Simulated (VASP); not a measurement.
Wanted: the native input for a VASP 6.6.1 run.

* Task: single point
* Functional: PBEsol
* Potentials or basis: VASP PAW PBE potentials, release 64 (W_sv, S)
* Cutoff: 520 eV
* k mesh: 12 × 12 × 2
* Occupations: gaussian, width 0.05 eV
* Spin: no spin polarisation
* Dipole correction: no
* Further INCAR settings: ALGO = Normal; EDIFF = 1e-06; NBANDS = 35

The structure of WS2 lies in POSCAR:

```
WS2
1.0
    3.1739402409      0.0000000000      0.0000000000
   -1.5869701204      2.7487128787      0.0000000000
    0.0000000000      0.0000000000     12.8084356442
W S
2 4
Direct
    0.3333333333      0.6666666667      0.2500000000
    0.6666666667      0.3333333333      0.7500000000
    0.3333333333      0.6666666667      0.6199879487
    0.6666666667      0.3333333333      0.1199879487
    0.3333333333      0.6666666667      0.8800120513
    0.6666666667      0.3333333333      0.3800120513
```

This cell differs from its parent crystal: atoms shifted along a free coordinate.

The input as run:

INCAR

```
SYSTEM = WS2
  PREC = Accurate
  ENCUT = 520
  EDIFF = 1E-6
  ISMEAR = 0
  SIGMA = 0.05
  LREAL = .FALSE.
  LASPH = .TRUE.
  NELM = 60
  ALGO = Normal
  ISIF = 2
  LWAVE = .FALSE.
  LCHARG = .TRUE.
  GGA = PS
  LELF = .TRUE.
  LVHAR = .TRUE.
  NBANDS = 35
```

KPOINTS

```
regular mesh
0
G
  12 12 2
  0 0 0
```

Potentials or basis: VASP PAW PBE potentials, release 64 (W_sv, S).

Command:

```console
$ cat potpaw_PBE.64/W_sv/POTCAR potpaw_PBE.64/S/POTCAR > POTCAR
$ mpirun -np 1 vasp_std > vasp.out
```

It gave:

| Quantity | Value |
| --- | --- |
| Pressure | -11.5 GPa |
| Largest force | 1.869 eV/Å |
| Band gap on the k mesh | 1.05 eV (least direct gap 1.97 eV) |

Caveat: the cell differs from its parent crystal (atoms shifted along a free coordinate); the stress differs along the axes, from -18 to -8 GPa; the PAW data sets were made with another functional, which shifts forces and pressure a little; spin-orbit coupling is left out, which moves the levels of the heavy elements; this functional lacks dispersion, which binds layers or chains, so the pressure and a relaxed spacing across them are unreliable.

It took 63 s on 1 thread of Intel(R) Xeon(R) 6975P-C (Granite Rapids), on a shared host, peak memory 0.28 GiB.
